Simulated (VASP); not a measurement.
# InSe (R3m) in VASP: single point with PBE+D3(BJ)

Aim: the single point of InSe with PBE+D3(BJ).

All numbers are computed with VASP 6.6.1; they aren't measurements. Logs are shortened: lines on timing, memory, paths and dates and some standing lists are left out, and cuts for length are marked.

### Step 1. The cell of the first run

The structure is trigonal, space group R3m (No. 160). The conventional cell has a = 3.973 Å, b = 3.973 Å, c = 24.171 Å, α = 90.00°, β = 90.00°, γ = 120.00°. In (site symmetry 3m) has 3 Se at 2.64 Å and 1 In at 2.76 Å within 3.5 Å. Within 3.5 Å of In (site symmetry 3m) lie 3 Se at 2.64 Å and 1 In at 2.76 Å. Se (site symmetry 3m) has 3 In at 2.64 Å and 3 Se at 3.54 Å within 3.6 Å. Within 3.6 Å of Se (site symmetry 3m) lie 3 In at 2.64 Å and 3 Se at 3.54 Å.

### Step 2. Single point, PBE+D3(BJ) (27.54 Å³/atom)

Input file INCAR:

```
  PREC = Accurate
  ENCUT = 520
  EDIFF = 1E-6
  ISMEAR = 0
  SIGMA = 0.02
  LREAL = False
  LASPH = True
  NELM = 100
  ALGO = Normal
  ISIF = 2
  LWAVE = False
  LCHARG = False
  GGA = PE
  IVDW = 12
  NBANDS = 27
```

Input file KPOINTS:

```
Automatic mesh
0
Gamma
  12 12 12
```

Input file POSCAR:

```
InSe
1.0
    1.9866318922      1.1469824577      8.0568625289
   -1.9866318922      1.1469824577      8.0568625289
    0.0000000000     -2.2939649155      8.0568625289
In Se
2 2
Direct
   -0.0013646323     -0.0013646323     -0.0013646323
    0.1127950694      0.1127950694      0.1127950694
    0.6114505242      0.6114505242      0.6114505242
    0.8331190388      0.8331190388      0.8331190388
```

Potentials or basis: VASP PAW PBE potentials, release 64 (In_d, Se).

The run is started by

```console
$ cat potpaw_PBE.64/In_d/POTCAR potpaw_PBE.64/Se/POTCAR > POTCAR
$ mpirun -np 1 vasp_std > vasp.out
```

OUTCAR:

```text
PREC = Accurate
   ENCUT = 520
   EDIFF = 1E-6
   ISMEAR = 0
   LREAL = False
   LASPH = True
   NELM = 100
   ISIF = 2
   GGA = PE
   IVDW = 12
 IVDW          = 12

 ion  position               nearest neighbor table
   1  0.999  0.999  0.999-   3 2.64   3 2.64   3 2.64   2 2.76
   2  0.113  0.113  0.113-   4 2.64   4 2.64   4 2.64   1 2.76
   3  0.611  0.611  0.611-   1 2.64   1 2.64   1 2.64
   4  0.833  0.833  0.833-   2 2.64   2 2.64   2 2.64

  LATTYP: Found a trigonal (rhomboedric) cell.
 ALAT       =     8.3770704213
 COS(alpha) =     0.8875186632

  Lattice vectors:

 A1 = (   1.9866318922,   1.1469824577,   8.0568625289)
 A2 = (  -1.9866318922,   1.1469824577,   8.0568625289)
 A3 = (   0.0000000000,  -2.2939649155,   8.0568625289)

Analysis of symmetry for initial positions (statically):
=====================================================================
 Subroutine PRICEL returns:
 Original cell was already a primitive cell.

 Routine SETGRP: Setting up the symmetry group for a
 trigonal (rhombohedral) supercell.

 Subroutine GETGRP returns: Found  6 space group operations
 (whereof  6 operations were pure point group operations)
 out of a pool of 12 trial point group operations.

The static configuration has the point symmetry C_3v.

Analysis of symmetry for dynamics (positions and initial velocities):
=====================================================================
 Subroutine PRICEL returns:
 Original cell was already a primitive cell.

 Routine SETGRP: Setting up the symmetry group for a
 trigonal (rhombohedral) supercell.

 Subroutine GETGRP returns: Found  6 space group operations
 (whereof  6 operations were pure point group operations)
 out of a pool of 12 trial point group operations.

The dynamic configuration has the point symmetry C_3v.

 Subroutine INISYM returns: Found  6 space group operations
 (whereof  6 operations are pure point group operations),
 and found     1 'primitive' translations

----------------------------------------------------------------------------------------

                                     Primitive cell

  volume of cell :     110.1517

  direct lattice vectors                    reciprocal lattice vectors
     1.986631892  1.146982458  8.056862529     0.251682258  0.145308819  0.041372598
    -1.986631892  1.146982458  8.056862529    -0.251682258  0.145308819  0.041372598
     0.000000000 -2.293964916  8.056862529     0.000000000 -0.290617639  0.041372598

[... 87 lines left out ...]
   EDIFF  = 0.1E-05   stopping-criterion for ELM
   LREAL  =      F    real-space projection
   EDIFFG = 0.1E-04   stopping-criterion for IOM
   NSW    =      0    number of steps for IOM
   IBRION =     -1    ionic relax: 0-MD 1-quasi-New 2-CG
   NFREE  =      0    steps in history (QN), initial steepest desc. (CG)
   ISIF   =      2    stress and relaxation
   ISYM   =      2    0-nonsym 1-usesym 2-fastsym
   POTIM  = 0.5000    time-step for ionic-motion
   TEBEG  =    0.0;   TEEND  =   0.0 temperature during run
   PSTRESS=    0.0 pullay stress
   NELECT =      38.0000    total number of electrons
   NUPDOWN=      -1.0000    fix difference up-down
   EMIN   =  10.00;   EMAX   =-10.00  energy-range for DOS
   EFERMI =   0.00;   METHOD = LEGACY
   ISMEAR =     0;   SIGMA  =   0.02  broadening in eV -4-tet -1-fermi 0-gaus
   EFERMI_NEDOS =   21; number of points for ismear=-14 and -15
   IALGO  =     38    algorithm
   IMIX   =      4    mixing-type and parameters
     AMIX     =   0.40;   BMIX     =  1.00
     AMIX_MAG =   1.60;   BMIX_MAG =  1.00
  volume/ion in A,a.u.               =      27.54       185.84
  Fermi-wavevector in a.u.,A,eV,Ry     =   1.148168  2.169724 17.936432  1.318291
  Thomas-Fermi vector in A             =   2.284845
   LORBIT       =      0    0 simple, 1 ext, 2 COOP (PROOUT), +10 PAW based schemes
   GGA     = PE    functional components
   LHFCALC =     F    Hartree Fock is set to
   AEXX    =    0.0000 exact exchange contribution
   IVDW    =    12    specifies the selected vdW correction
   LEPSILON=     F    determine dielectric tensor
   LRPA    =     F    only Hartree local field effects (RPA)
 non-spin polarized calculation
 Gauss-broadening in eV      SIGMA  =   0.02
  energy-cutoff  :      520.00
  volume of cell :      110.15
 maximum number of plane-waves:      3005
 NGX is ok and might be reduce to    64

 number of electron      37.9999997 magnetization

 Free energy of the ion-electron system (eV)
  ---------------------------------------------------
  ext. energy  EPLUGINS =         0.00000000
  ---------------------------------------------------
  free energy    TOTEN  =       -14.02727269 eV

  energy without entropy =      -14.02727269  energy(sigma->0) =      -14.02727269

 E-fermi :   4.8680     XC(G=0):  -9.2262

 val. band max:        4.7710344215   @ k =   0.5000   0.5000   0.5000
 cond. band min:       5.1636790341   @ k =   0.5000   0.5000   0.5000
 fundamental gap:      0.3926446126
 Fermi energy:         4.8679647030

 k-point     1 :       0.0000    0.0000    0.0000
  band No.  band energies     occupation
      1     -10.1747      2.00000
      2      -9.9714      2.00000
      3      -9.9714      2.00000
      4      -9.8779      2.00000
      5      -9.8779      2.00000
      6      -9.8712      2.00000
[... 709 lines left out ...]
     26      11.8018      0.00000
     27      12.5670      0.00000

 [... further k-points ...]

------------------------ aborting loop because EDIFF is reached ----------------------------------------

 Edisp (eV)   -1.28465

 E8    (eV) :    -0.5897

  FORCE on cell =-STRESS in cart. coord.  units (eV):
  Direction    XX          YY          ZZ          XY          YZ          ZX
  --------------------------------------------------------------------------------------
  -------------------------------------------------------------------------------------
  Total       1.46035     1.46035     1.42882     0.00000    -0.00000     0.00000
  in kB      21.24102    21.24102    20.78246     0.00000    -0.00000     0.00000
  external pressure =       21.09 kB  Pullay stress =        0.00 kB

 VOLUME and BASIS-vectors are now :
 -----------------------------------------------------------------------------
  energy-cutoff  :      520.00
  volume of cell :      110.15
      direct lattice vectors                 reciprocal lattice vectors
     1.986631892  1.146982458  8.056862529     0.251682258  0.145308819  0.041372598
    -1.986631892  1.146982458  8.056862529    -0.251682258  0.145308819  0.041372598
     0.000000000 -2.293964916  8.056862529     0.000000000 -0.290617639  0.041372598

 POSITION                                       TOTAL-FORCE (eV/Angst)
 -----------------------------------------------------------------------------------
      0.00000     -0.00000     24.13760         0.000000     -0.000000      0.023328
      0.00000     -0.00000      2.72632         0.000000      0.000000     -0.023177
      0.00000     -0.00000     14.77912         0.000000      0.000000     -0.016941
      0.00000     -0.00000     20.13698         0.000000     -0.000000      0.016791
 -----------------------------------------------------------------------------------
    total drift:                                0.000000      0.000000     -0.000576

  FREE ENERGIE OF THE ION-ELECTRON SYSTEM (eV)
  ---------------------------------------------------
  free  energy   TOTEN  =       -15.3119201713 eV

  energy  without entropy=      -15.3119201713  energy(sigma->0) =      -15.31192017
```

OSZICAR:

```text
N       E                     dE             d eps       ncg     rms          rms(c)
DAV:   1     0.342525095275E+03    0.34253E+03   -0.17328E+04 10209   0.158E+03
DAV:   2     0.265067903661E+02   -0.31602E+03   -0.30651E+03 10274   0.393E+02
DAV:   3    -0.126438957055E+02   -0.39151E+02   -0.38379E+02 12892   0.147E+02
DAV:   4    -0.143942847471E+02   -0.17504E+01   -0.17449E+01 12232   0.315E+01
DAV:   5    -0.144657313888E+02   -0.71447E-01   -0.71435E-01 15465   0.624E+00    0.681E+00
DAV:   6    -0.140425672880E+02    0.42316E+00   -0.85356E-01 14404   0.148E+01    0.421E+00
DAV:   7    -0.140267905644E+02    0.15777E-01   -0.34832E-01 14081   0.396E+00    0.126E+00
DAV:   8    -0.140260995703E+02    0.69099E-03   -0.28285E-02 15441   0.182E+00    0.576E-01
DAV:   9    -0.140271392504E+02   -0.10397E-02   -0.57683E-03 12695   0.576E-01    0.158E-01
DAV:  10    -0.140271665180E+02   -0.27268E-04   -0.35185E-04 13715   0.142E-01    0.771E-02
DAV:  11    -0.140272707336E+02   -0.10422E-03   -0.15989E-04 12338   0.962E-02    0.216E-02
DAV:  12    -0.140272684879E+02    0.22457E-05   -0.15666E-05 15677   0.397E-02    0.154E-02
DAV:  13    -0.140272716028E+02   -0.31149E-05   -0.53226E-06  9672   0.134E-02    0.867E-03
DAV:  14    -0.140272726631E+02   -0.10603E-05   -0.33172E-06  9598   0.200E-02    0.264E-03
DAV:  15    -0.140272726891E+02   -0.25936E-07   -0.21536E-07  6393   0.587E-03
   1 F= -.15311920E+02 E0= -.15311920E+02  d E =-.411056E-15
```

stdout:

```text
POSCAR found type information on POSCAR InSe
 POSCAR found :  2 types and       4 ions
 scaLAPACK will be used
 LDA part: xc-table for (Slater+PW92), standard interpolation
 POSCAR, INCAR and KPOINTS ok, starting setup
 FFT: planning ... GRIDC
 FFT: planning ... GRID_SOFT
 FFT: planning ... GRID
 WAVECAR not read
 entering main loop
```

Wall time 16 min (1 thread of Intel Xeon 6975P-C (Granite Rapids), shared host); peak memory 0.84 GiB.

What came out:

```yaml
Free_energy: -15.3119 eV
Pressure: 2.1 GPa
Largest_force: 0.023 eV/Å
Band_gap_on_the_k_mesh: 0.39 eV
Dispersion_energy_per_atom: -0.321 eV
```

Forces in eV/Å, atoms in the order of the input:
```
In   0.000  0.000  0.023
In   0.000  0.000 -0.023
Se   0.000  0.000 -0.017
Se   0.000  0.000  0.017
```

Levels at points of the mesh, in eV from the valence-band top:
```csv
k point,band 16,band 17,band 18,band 19,band 20,band 21,band 22,band 23
"(0.00, 0.00, 0.00)",-1.47,-1.47,-1.21,-1.21,2.00,2.17,4.33,4.33
"(0.50, 0.00, 0.00)",-2.69,-2.56,-2.20,-1.73,0.97,2.07,3.66,4.03
"(0.50, 0.50, 0.00)",-2.90,-2.72,-1.99,-1.58,0.96,2.05,3.18,3.44
"(0.50, 0.50, 0.50)",-1.54,-1.12,-1.12,0.00,0.39,2.28,4.19,4.19
```

Caveat: spin-orbit coupling is left out, which moves the levels of the heavy elements. A k mesh can miss the band edges.
